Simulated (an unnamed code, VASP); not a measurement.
One calculation of TiSe2, two programs

Contents of INCAR:

```
SYSTEM = TiSe2
  PREC = Accurate
  ENCUT = 500
  EDIFF = 1E-6
  ISMEAR = -1
  SIGMA = 0.05
  LREAL = .False.
  LASPH = .True.
  NELM = 120
  ALGO = Normal
  ISIF = 2
  LWAVE = .False.
  LCHARG = .True.
  GGA = VW
  LELF = .True.
  LVHAR = .True.
  NBANDS = 19
  GGA_COMPAT = .False.
```

Contents of KPOINTS:

```
regular mesh
0
Gamma
  9 9 5
  0 0 0
```

The input POSCAR:

```
TiSe2
1.0
    3.4638164804      0.0000000000      0.0000000000
   -1.7319082402      2.9997530661      0.0000000000
    0.0000000000      0.0000000000      5.8814349967
Se Ti
2 1
Direct
    0.6666666667      0.3333333333      0.7448000000
    0.3333333333      0.6666666667      0.2552000000
    0.0000000000      0.0000000000      0.0000000000
```

File input.yaml:

```yaml
crystal:
  lattice:
    - [3.4638164804, 0.0, 0.0]
    - [-1.7319082402, 2.9997530661, 0.0]
    - [0.0, 0.0, 5.8814349967]
  atoms:
    - { symbol: Se, position: [0.6666666667, 0.3333333333, 0.7448] }
    - { symbol: Se, position: [0.3333333333, 0.6666666667, 0.2552] }
    - { symbol: Ti, position: [0.0, 0.0, 0.0] }
hamiltonian:
  xc: { exchange: slater, correlation: vwn5 }
  pseudopotentials: { kind: paw }
kpoints:
  mp_grid: { grid: [9, 9, 5] }
scf:
  occupations: { method: fermi_dirac, width: 0.05 }
output:
  forces: true
  stress: true
  eigenvalues: true
  write_density: true
  write_potential: true
  elf: true
  volumetric_format: npy
```

Alike in both runs: task single point; functional SVWN5; k mesh 9 × 9 × 5; occupations fermi-dirac, width 0.05 eV; no spin polarisation.

```csv
,VASP,unnamed code
version,VASP 6.6.1,unnamed code
potentials or method,"VASP PAW PBE potentials, release 64 (Se, Ti_sv)",unnamed-code PAW
plane-wave cutoff (eV),500,420
valence electrons in the cell,24,44
```

The unnamed code gave:

- gap on the k mesh at the Fermi level (eV): none
- pressure (GPa): 0.4
- traceless stress, the component that is largest in VASP (GPa): 0.86
- rms of the force components (eV/Å): 0.165

**Question.** Which values does VASP return?

**Answer.** gap on the k mesh at the Fermi level (eV): none; pressure (GPa): 0.6; traceless stress, the component that is largest in VASP (GPa): 0.88; rms of the force components (eV/Å): 0.182.

VASP's potentials were made for PBE, not for SVWN5. Atom by atom the forces differ by 0.017 eV/Å (rms over components). A gap of «none» marks a metal or a gap that the smearing closes. With one functional, cell and mesh, what is left measures potentials, basis and numerics. VASP's potentials hold 24 valence electrons a cell and the unnamed code's 44, so a difference there can come from the potentials and not from the codes.

How long it took:

- unnamed code: 2.3 s of wall time on 2 threads of an Arm Neoverse V2, started by `dft run input.yaml --threads 2 --pin off --max-ram 5120MiB --backend cpu --events-out ev --progress --plain --runs-dir out`.

Each run was timed once on a shared host, so it is rough. A time includes anything else that the run computed. The unnamed code was a development build. These times show the scale of the cost.
